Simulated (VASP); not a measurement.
Runs of VASP 6.6.1 on PbS. The structure is that of space group P-6m2 (No. 187), or close to it. The cells are those of the table. 

| task | level | potentials or basis | spin | cell | k mesh | cutoff (eV) | smearing | gap on the mesh (eV) | pressure (GPa) | relaxed volume (Å³/atom) |
| --- | --- | --- | --- | --- | --- | --- | --- | --- | --- | --- |
| single point | PBE | VASP PAW PBE potentials, release 64 (Pb_d, S) | off | a = 4.090, b = 4.090, c = 3.788 Å, angles 90.0, 90.0, 120.0°, 2 atoms | 6 × 6 × 6 | 520 | fermi-dirac 0.005 eV | none | (c) | - |
| relaxation of cell and atoms | BLYP+D4 | VASP PAW PBE potentials, release 64 (Pb_d, S) | off | relaxed from a = 4.090, b = 4.090, c = 3.788 Å, angles 90.0, 90.0, 120.0°, 2 atoms | 8 × 8 × 7 | 600 | fermi-dirac 0.05 eV | 0.23 | 0.0 | 27.28 |
| relaxation of cell and atoms | revPBE | VASP PAW PBE potentials, release 64 (Pb_d, S) | off | relaxed from a = 4.090, b = 4.090, c = 3.788 Å, angles 90.0, 90.0, 120.0°, 2 atoms | 8 × 8 × 7 | 600 | fermi-dirac 0.05 eV | (a) | 0.0 | 28.21 |
| single point | LDA | VASP PAW LDA potentials, release 64 (Pb_d, S) | off | a = 4.062, b = 4.062, c = 3.763 Å, angles 90.0, 90.0, 120.0°, 2 atoms | 8 × 8 × 7 | 520 | fermi-dirac 0.05 eV | - | (b) | - |
| single point | PBE | VASP PAW PBE potentials, release 64 (Pb_d, S) | off | a = 4.034, b = 4.034, c = 3.737 Å, angles 90.0, 90.0, 120.0°, 2 atoms | 8 × 8 × 7 | 520 | fermi-dirac 0.05 eV | - | 2.1 | - |
| single point | PBE | VASP PAW PBE potentials, release 64 (Pb_d, S) | off | a = 4.090, b = 4.090, c = 3.788 Å, angles 90.0, 90.0, 120.0°, 2 atoms | 8 × 8 × 7 | 520 | fermi-dirac 0.05 eV | 0.21 | 0.0 | - |
| single point | PBE | VASP PAW PBE potentials, release 64 (Pb_d, S) | non-collinear, zero start, SOC | a = 4.090, b = 4.090, c = 3.788 Å, angles 90.0, 90.0, 120.0°, 2 atoms | 6 × 6 × 5 | 520 | fermi-dirac 0.05 eV | - | -0.4 | - |
| single point | BLYP | VASP PAW PBE potentials, release 64 (Pb_d, S) | off | a = 4.194, b = 4.194, c = 3.853 Å, angles 90.0, 90.0, 120.0°, 2 atoms | 8 × 8 × 7 | 520 | fermi-dirac 0.05 eV | 0.52 | 0.0 | - |
| relaxation of cell and atoms | BLYP | VASP PAW PBE potentials, release 64 (Pb_d, S) | off | relaxed from a = 4.090, b = 4.090, c = 3.788 Å, angles 90.0, 90.0, 120.0°, 2 atoms | 8 × 8 × 7 | 600 | fermi-dirac 0.05 eV | 0.52 | 0.0 | 29.38 |
| single point | RPBE | VASP PAW PBE potentials, release 64 (Pb_d, S) | off | a = 4.155, b = 4.155, c = 3.820 Å, angles 90.0, 90.0, 120.0°, 2 atoms | 8 × 8 × 7 | 520 | fermi-dirac 0.05 eV | 0.47 | -0.1 | - |
| single point | PBE+D3(BJ) | VASP PAW PBE potentials, release 64 (Pb_d, S) | off | a = 4.011, b = 4.011, c = 3.769 Å, angles 90.0, 90.0, 120.0°, 2 atoms | 8 × 8 × 7 | 520 | fermi-dirac 0.05 eV | - | -0.1 | - |
| single point | LDA | VASP PAW LDA potentials, release 64 (Pb_d, S) | off | a = 4.090, b = 4.090, c = 3.788 Å, angles 90.0, 90.0, 120.0°, 2 atoms | 8 × 8 × 7 | 520 | gaussian 0.02 eV | 0.07 | -4.2 | - |

**Question.** Fill in the values left out.

**Answer.** (a) 0.39; (b) -3.5; (c) -0.3.

Caveats: spin-orbit coupling is left out, which moves the levels of the heavy elements (some runs); the PAW data sets were made with another functional, which shifts forces and pressure a little (some runs); pairwise dispersion overbinds metals, which lowers pressure and volume (some runs).

A k mesh can miss the band edges, and rows without SOC leave out spin-orbit coupling on Pb.

A gap of «none» marks levels without a gap at the run's occupations.

Run times: 12 timed runs behind this (inputs of 2 atoms) took 14 s to 3.2 min of wall time each (median 28 s), on one MPI rank of various AMD EPYC and Intel Xeon processors. Of these: LDA single point (2 runs), 14 to 15 s each; PBE single point (3 runs), 16 to 57 s each; PBE+D3(BJ) single point, 26 s; BLYP+D4 cell relaxation, 62 s; revPBE cell relaxation, 82 s; PBE single point with spin-orbit coupling, 3.2 min. Launch command of the longest: `mpirun -np 1 vasp_ncl > vasp.out`. The times give a sense of scale, and aren't a controlled comparison. The hosts were shared, so the times are rough.
